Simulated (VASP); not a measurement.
HoAuF4:

```xyz
6
Lattice="-2.2925 2.2925 4.6609 2.2925 -2.2925 4.6609 2.2925 2.2925 -4.6609" Properties=species:S:1:pos:R:3 pbc="T T T"
Ho    0.0000    0.0000    4.6609
Au    0.0000    0.0000    0.0000
F     0.0000    2.2925    3.9057
F     2.2925    0.0000    3.9057
F     2.2925    0.0000    0.7552
F     0.0000    2.2925    0.7552
```

The cell was generated, and may not be a known phase.

```yaml
Program: VASP 6.6.1
Task: relaxation of cell and atoms
Functional: PBE
Potentials_or_basis: VASP PAW PBE potentials, release 64 (Ho_3, Au, F), 4f in core
Cutoff: 600 eV
k_mesh: 4 × 4 × 4
Occupations: gaussian, width 0.15 eV
Spin: no spin polarisation
```

At the start: pressure 33.2 GPa; volume 16.33 Å³/atom.

How do energy, volume and symmetry change on relaxing?

Over 15 steps the energy falls by 2000.4 meV/atom and the volume is 16.26 Å³/atom (-0.4 %); space group I4/mmm (No. 139, to 0.1 Å) before and after.

The path:
```csv
step,energy change (eV),largest force (eV/Å),pressure (GPa),volume (Å³)
1,0.0000,19.5069,33.21,97.98
2,0.9123,1.0717,-17.54,147.18
3,-1.6977,2.3849,-16.85,139.16
4,-4.5412,3.0291,-17.16,131.72
5,-9.9560,1.9638,-14.19,114.71
6,-10.9999,0.2175,-9.30,106.31
7,-11.9060,0.0436,-1.03,94.17
8,-11.9384,0.0431,1.49,91.91
9,-11.9386,0.0554,1.84,91.63
10,-11.9657,0.1493,0.54,93.10
11,-11.9694,0.2685,-0.23,94.00
12,-11.9809,0.2099,0.17,94.35
13,-11.9911,0.1062,0.91,94.97
14,-12.0013,0.0851,-0.02,96.70
15,-12.0023,0.0741,-0.48,97.57
```

Final structure:
```xyz
6
Lattice="-2.1124 2.1124 5.4664 2.1124 -2.1124 5.4664 2.1124 2.1124 -5.4664" Properties=species:S:1:pos:R:3 pbc="T T T"
Ho    0.0000    0.0000    5.4664
Au    0.0000    0.0000    0.0000
F     0.0000    2.1124    4.2116
F     2.1124    0.0000    4.2116
F     2.1124    0.0000    1.2548
F     0.0000    2.1124    1.2548
```

Caveat: the relaxation stopped at a loose force limit of 0.08 eV/Å, so its end isn't a converged minimum.

The PBE cell relaxation behind this (6 atoms in its input) needed 9.4 min of wall time on one MPI rank of Intel Xeon 6975P-C (Granite Rapids). The command was `mpirun -np 1 vasp_std > vasp.out`. The host was shared, so the time is rough.
